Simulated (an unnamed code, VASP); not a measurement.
# Two plane-wave programs on SiNi

File INCAR:

```
PREC = Accurate
ENCUT = 600
EDIFF = 1E-6
ISMEAR = 0
SIGMA = 0.1
LREAL = False
LASPH = True
NELM = 100
ALGO = Fast
ISIF = 3
LWAVE = False
LCHARG = False
GGA = PE
IBRION = 2
NSW = 100
EDIFFG = -0.005
```

File KPOINTS:

```
Automatic mesh
0
Gamma
  8 10 6
```

Contents of POSCAR:

```
SiNi
1.0
    5.1731000000      0.0000000000      0.0000000000
    0.0000000000      3.3381000000      0.0000000000
    0.0000000000      0.0000000000      5.6049000000
Si Ni
4 4
Direct
    0.3212800000      0.7500000000      0.0825000000
    0.1787200000      0.2500000000      0.5825000000
    0.8212800000      0.7500000000      0.4175000000
    0.6787200000      0.2500000000      0.9175000000
    0.0077900000      0.2500000000      0.1875200000
    0.4922100000      0.7500000000      0.6875200000
    0.5077900000      0.2500000000      0.3124800000
    0.9922100000      0.7500000000      0.8124800000
```

Input for the unnamed code:

```yaml
crystal:
  lattice:
    - [5.1731, 0.0, 0.0]
    - [0.0, 3.3381, 0.0]
    - [0.0, 0.0, 5.6049]
  atoms:
    - { symbol: Si, position: [0.32128, 0.75, 0.0825] }
    - { symbol: Si, position: [0.17872, 0.25, 0.5825] }
    - { symbol: Si, position: [0.82128, 0.75, 0.4175] }
    - { symbol: Si, position: [0.67872, 0.25, 0.9175] }
    - { symbol: Ni, position: [0.00779, 0.25, 0.18752] }
    - { symbol: Ni, position: [0.49221, 0.75, 0.68752] }
    - { symbol: Ni, position: [0.50779, 0.25, 0.31248] }
    - { symbol: Ni, position: [0.99221, 0.75, 0.81248] }
basis:
  ecutwfc: 420
kpoints:
  mp_grid: { grid: [8, 10, 6] }
hamiltonian:
  xc: pbe
scf:
  occupations: { method: gaussian, width: 0.1 }
output:
  forces: true
  stress: true
  eigenvalues: true
  write_density: true
  write_potential: true
  elf: true
  volumetric_format: npy
relax:
  adjacent_minimum: "off"
  f_tol: 0.005
  max_steps: 80
  cell: { stress_tol: 0.05 }
```

Alike in both runs: task relaxation of cell and atoms; functional PBE; k mesh 8 × 10 × 6; occupations gaussian, width 0.1 eV; no spin polarisation.

|  | VASP | unnamed code |
| --- | --- | --- |
| version | VASP 6.6.1 | unnamed code |
| potentials or method | VASP PAW PBE potentials, release 64 (Si, Ni) | scalar-relativistic, plane waves, PAW |
| plane-wave cutoff (eV) | 600 | 420 |
| valence electrons in the cell | 56 | 88 |

The unnamed code gave:

```
gap on the k mesh at the Fermi level, each at its own relaxed structure (eV)  : none
relaxed volume (Å³/atom)                                                      : 12.22
relaxed length of the cell vector where the two differ most in proportion (Å) : 3.375
```

Q: What did VASP give for the same quantities?

A: gap on the k mesh at the Fermi level, each at its own relaxed structure (eV): none; relaxed volume (Å³/atom): 12.22; relaxed length of the cell vector where the two differ most in proportion (Å): 3.370.

A gap of «none» marks a metal or a gap that the smearing closes. VASP's potentials hold 56 valence electrons a cell and the unnamed code's 88, so a difference there can come from the potentials and not from the codes.

How long it took:

|  | unnamed code | VASP |
| --- | --- | --- |
| wall time | 55 s | not given |
| run on | 4 threads | 1 core |
| processor | AMD EPYC 7B13 (Zen 3) | virtual AMD Turin |
| launch command | `dft run input.yaml --threads 4 --pin off --max-ram 10240MiB --backend cpu --events-out ev --progress --plain --runs-dir out` | `mpirun -np 1 vasp_std > vasp.out` |

Each run was timed once on a host shared with other jobs, which can slow it. The unnamed code's time covers its whole relaxation, of 7 steps. The unnamed code was a development build. These times show the scale of the cost.
